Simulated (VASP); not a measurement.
# AgBr (Fm-3m) in VASP: a series of runs, part 2 of 2

VASP 6.6.1. Earlier steps stand in the parts before.

### Step 3. Single point, PBE

This run uses another cell than the first one, of 23.64 Å³/atom.

Input file INCAR:

```
PREC = Accurate
ENCUT = 500
EDIFF = 1E-6
ISMEAR = -5
SIGMA = 0.05
LREAL = False
LASPH = True
NELM = 120
ALGO = Normal
ISIF = 2
LWAVE = False
LCHARG = False
GGA = PE
ISYM = 0
NBANDS = 16
GGA_COMPAT = False
```

Input file KPOINTS:

```
Automatic mesh
0
Gamma
  8 8 8
  0.5 0.5 0.5
```

Input file POSCAR:

```
AgBr
1.0
    0.0000000000      2.8701500000      2.8701500000
    2.8701500000      0.0000000000      2.8701500000
    2.8701500000      2.8701500000      0.0000000000
Ag Br
1 1
Direct
    0.0000000000      0.0000000000      0.0000000000
    0.5000000000      0.5000000000      0.5000000000
```

Potentials or basis: VASP PAW PBE potentials, release 64 (Ag, Br).

On the command line:

```sh
$ cat potpaw_PBE.64/Ag/POTCAR potpaw_PBE.64/Br/POTCAR > POTCAR
$ mpirun -np 1 vasp_std > vasp.out
```

OUTCAR:

```text
PREC = Accurate
   ENCUT = 500
   EDIFF = 1E-6
   ISMEAR = -5
   LREAL = False
   LASPH = True
   NELM = 120
   ISIF = 2
   GGA = PE
   ISYM = 0

 ion  position               nearest neighbor table
   1  0.000  0.000  0.000-   2 2.87   2 2.87   2 2.87   2 2.87   2 2.87   2 2.87
   2  0.500  0.500  0.500-   1 2.87   1 2.87   1 2.87   1 2.87   1 2.87   1 2.87

IMPORTANT INFORMATION: All symmetrisations will be switched off!
NOSYMM: (Re-)initialisation of all symmetry stuff for point group C_1.

----------------------------------------------------------------------------------------

                                     Primitive cell

  volume of cell :      47.2872

  direct lattice vectors                    reciprocal lattice vectors
     0.000000000  2.870150000  2.870150000    -0.174206923  0.174206923  0.174206923
     2.870150000  0.000000000  2.870150000     0.174206923 -0.174206923  0.174206923
     2.870150000  2.870150000  0.000000000     0.174206923  0.174206923 -0.174206923

  length of vectors
     4.059005056  4.059005056  4.059005056     0.301735242  0.301735242  0.301735242

  position of ions in fractional coordinates (direct lattice)
     0.000000000  0.000000000  0.000000000
     0.500000000  0.500000000  0.500000000

  ion indices of the primitive-cell ions
   primitive index   ion index
                 1           1
                 2           2

----------------------------------------------------------------------------------------

 KPOINTS: Automatic mesh

Automatic generation of k-mesh.
 Grid dimensions read from file:
 generate k-points for:    8    8    8

 Generating k-lattice:

  Cartesian coordinates                     Fractional coordinates (reciprocal lattice)
    -0.021775865  0.021775865  0.021775865     0.125000000  0.000000000  0.000000000
     0.021775865 -0.021775865  0.021775865     0.000000000  0.125000000  0.000000000
     0.021775865  0.021775865 -0.021775865     0.000000000  0.000000000  0.125000000

  Length of vectors
     0.037716905  0.037716905  0.037716905

  Shift w.r.t. Gamma in fractional coordinates (k-lattice)
     0.500000000  0.500000000  0.500000000

 TETIRR: Found   6144 inequivalent tetrahedra from    12288

 Subroutine IBZKPT returns following result:
 ===========================================

 Found   1024 irreducible k-points:

 Following reciprocal coordinates:
            Coordinates               Weight
  0.062500  0.062500  0.062500      2.000000
  0.062500  0.000000  0.000000      2.000000
  0.000000  0.000000 -0.062500      2.000000
  0.000000  0.062500  0.000000      2.000000
  0.187500  0.062500  0.062500      2.000000
  0.062500  0.187500  0.062500      2.000000
[... 16 lines left out ...]
  0.000000  0.250000 -0.062500      2.000000
  0.250000  0.000000 -0.062500      2.000000
 [... further k-points ...]
   k-points           NKPTS =   1024   k-points in BZ     NKDIM =   1024   number of bands    NBANDS=     16
   number of dos      NEDOS =    301   number of ions     NIONS =      2
   total plane-waves  NPLWV =  27000
   dimension x,y,z NGX =    30 NGY =   30 NGZ =   30
   dimension x,y,z NGXF=    60 NGYF=   60 NGZF=   60
   ions per type =               1   1
   NGX,Y,Z   is equivalent  to a cutoff of  12.29, 12.29, 12.29 a.u.
   NGXF,Y,Z  is equivalent  to a cutoff of  24.57, 24.57, 24.57 a.u.
 SYSTEM =  unknown system
   PREC   = accura    normal or accurate (medium, high low for compatibility)
   ISTART =      0    job   : 0-new  1-cont  2-samecut
   ICHARG =      2    charge: 1-file 2-atom 10-const
   ISPIN  =      1    spin polarized calculation?
   LNONCOLLINEAR =      F non collinear calculations
   LSORBIT =      F    spin-orbit coupling
   LASPH  =      T    aspherical Exc in radial PAW
   ENCUT  =  500.0 eV  36.75 Ry    6.06 a.u.   7.40  7.40  7.40*2*pi/ulx,y,z
   NELM   =    120;   NELMIN=  2; NELMDL= -5     # of ELM steps
   EDIFF  = 0.1E-05   stopping-criterion for ELM
   LREAL  =      F    real-space projection
   EDIFFG = 0.1E-04   stopping-criterion for IOM
   NSW    =      0    number of steps for IOM
   IBRION =     -1    ionic relax: 0-MD 1-quasi-New 2-CG
   NFREE  =      0    steps in history (QN), initial steepest desc. (CG)
   ISIF   =      2    stress and relaxation
   ISYM   =      0    0-nonsym 1-usesym 2-fastsym
   POTIM  = 0.5000    time-step for ionic-motion
   TEBEG  =    0.0;   TEEND  =   0.0 temperature during run
   PSTRESS=    0.0 pullay stress
   NELECT =      18.0000    total number of electrons
   NUPDOWN=      -1.0000    fix difference up-down
   EMIN   =  10.00;   EMAX   =-10.00  energy-range for DOS
   EFERMI =   0.00;   METHOD = LEGACY
   ISMEAR =    -5;   SIGMA  =   0.05  broadening in eV -4-tet -1-fermi 0-gaus
   EFERMI_NEDOS =   21; number of points for ismear=-14 and -15
   IALGO  =     38    algorithm
   IMIX   =      4    mixing-type and parameters
     AMIX     =   0.40;   BMIX     =  1.00
     AMIX_MAG =   1.60;   BMIX_MAG =  1.00
  volume/ion in A,a.u.               =      23.64       159.55
  Fermi-wavevector in a.u.,A,eV,Ry     =   1.186454  2.242074 19.152570  1.407674
  Thomas-Fermi vector in A             =   2.322627
   LORBIT       =      0    0 simple, 1 ext, 2 COOP (PROOUT), +10 PAW based schemes
   GGA     = PE    functional components
   LHFCALC =     F    Hartree Fock is set to
   AEXX    =    0.0000 exact exchange contribution
   IVDW    =     0    specifies the selected vdW correction
   LEPSILON=     F    determine dielectric tensor
   LRPA    =     F    only Hartree local field effects (RPA)
 non-spin polarized calculation
 Fermi weights with tetrahedron method with Bloechl corrections
  energy-cutoff  :      500.00
  volume of cell :       47.29
 maximum number of plane-waves:      1239
 NGX is ok and might be reduce to    30
   NGX = 15   NGY = 15   NGZ = 15

 number of electron      18.0000002 magnetization

 Free energy of the ion-electron system (eV)
  ---------------------------------------------------
  ext. energy  EPLUGINS =         0.00000000
  ---------------------------------------------------
  free energy    TOTEN  =        -4.98334298 eV

  energy without entropy =       -4.98334298  energy(sigma->0) =       -4.98334298

 E-fermi :   3.6220     XC(G=0):  -9.8607

 val. band max:        3.5669651124   @ k =   0.3750   0.4375   0.3750
 cond. band min:       4.5485261433   @ k =   0.0625   0.0625   0.0625
 fundamental gap:      0.9815610309
 Fermi energy:         3.6220227916

 k-point     1 :       0.0625    0.0625    0.0625
  band No.  band energies     occupation
      1     -11.4453      2.00000
      2       0.6885      2.00000
      3       0.6885      2.00000
      4       0.7547      2.00000
      5       0.8349      2.00000
      6       0.8349      2.00000
[... 8 lines left out ...]
     15      14.9471      0.00000
     16      15.0165      0.00000

 k-point     2 :       0.0625    0.0000    0.0000
  band No.  band energies     occupation
      1     -11.4453      2.00000
      2       0.6885      2.00000
      3       0.6885      2.00000
      4       0.7547      2.00000
      5       0.8349      2.00000
      6       0.8349      2.00000
[... 8 lines left out ...]
     15      14.9471      0.00000
     16      15.0165      0.00000

 k-point     3 :       0.0000    0.0000   -0.0625
  band No.  band energies     occupation
      1     -11.4453      2.00000
      2       0.6885      2.00000
      3       0.6885      2.00000
      4       0.7547      2.00000
      5       0.8349      2.00000
      6       0.8349      2.00000
[... 8 lines left out ...]
     15      14.9471      0.00000
     16      15.0165      0.00000
[... 362 lines left out ...]
 k-point    23 :       0.0000    0.2500   -0.0625
  band No.  band energies     occupation
      1     -11.2095      2.00000
      2      -0.7393      2.00000
      3      -0.2406      2.00000
      4      -0.0372      2.00000
      5       0.9726      2.00000
      6       1.0144      2.00000
[... 8 lines left out ...]
     15      15.1269      0.00000
     16      15.7790      0.00000

 k-point    24 :       0.2500    0.0000   -0.0625
  band No.  band energies     occupation
      1     -11.2095      2.00000
      2      -0.7393      2.00000
      3      -0.2406      2.00000
      4      -0.0372      2.00000
      5       0.9726      2.00000
      6       1.0144      2.00000
[... 8 lines left out ...]
     15      15.1269      0.00000
     16      15.7790      0.00000

 [... further k-points ...]

------------------------ aborting loop because EDIFF is reached ----------------------------------------

  FORCE on cell =-STRESS in cart. coord.  units (eV):
  Direction    XX          YY          ZZ          XY          YZ          ZX
  --------------------------------------------------------------------------------------
  -------------------------------------------------------------------------------------
  Total        0.6735772      0.6735779      0.6735775      0.0000037      0.0000032      0.0000033
  in kB       22.8220249     22.8220479     22.8220355      0.0001254      0.0001092      0.0001122
  external PRESSURE =      22.8220361 kB  Pullay stress =       0.0000000 kB

 VOLUME and BASIS-vectors are now :
 -----------------------------------------------------------------------------
  energy-cutoff  :      500.00
  volume of cell :       47.29
      direct lattice vectors                 reciprocal lattice vectors
     0.000000000  2.870150000  2.870150000    -0.174206923  0.174206923  0.174206923
     2.870150000  0.000000000  2.870150000     0.174206923 -0.174206923  0.174206923
     2.870150000  2.870150000  0.000000000     0.174206923  0.174206923 -0.174206923

 POSITION                                       TOTAL-FORCE (eV/Angst)
 -----------------------------------------------------------------------------------
      0.00000      0.00000      0.00000         0.000000      0.000000     -0.000000
      2.87015      2.87015      2.87015        -0.000000     -0.000000      0.000000
 -----------------------------------------------------------------------------------
    total drift:                                0.000000      0.000000      0.000000

  FREE ENERGIE OF THE ION-ELECTRON SYSTEM (eV)
  ---------------------------------------------------
  free  energy   TOTEN  =        -4.9833429779 eV

  energy  without entropy=       -4.9833429779  energy(sigma->0) =       -4.98334298
```

Run time: 15 min. Hardware: 1 thread of Intel Xeon 8259CL, shared host; peak memory 0.83 GiB.

What came out:

```yaml
Free_energy: -4.9833 eV
Pressure: 2.3 GPa
Band_gap_on_the_k_mesh: 0.98 eV (least direct gap 2.71 eV)
```

Levels at points of the mesh, in eV from the valence-band top:
```csv
k point,band 6,band 7,band 8,band 9,band 10,band 11,band 12,band 13
"(0.06, 0.06, 0.06)",-2.73,-2.03,-1.73,-1.73,0.98,9.45,9.92,9.92
```

Caveat: a shifted mesh leaves out Γ, where band edges can lie. Expect the measured gap to be larger: semilocal functionals such as PBE lack the derivative discontinuity.
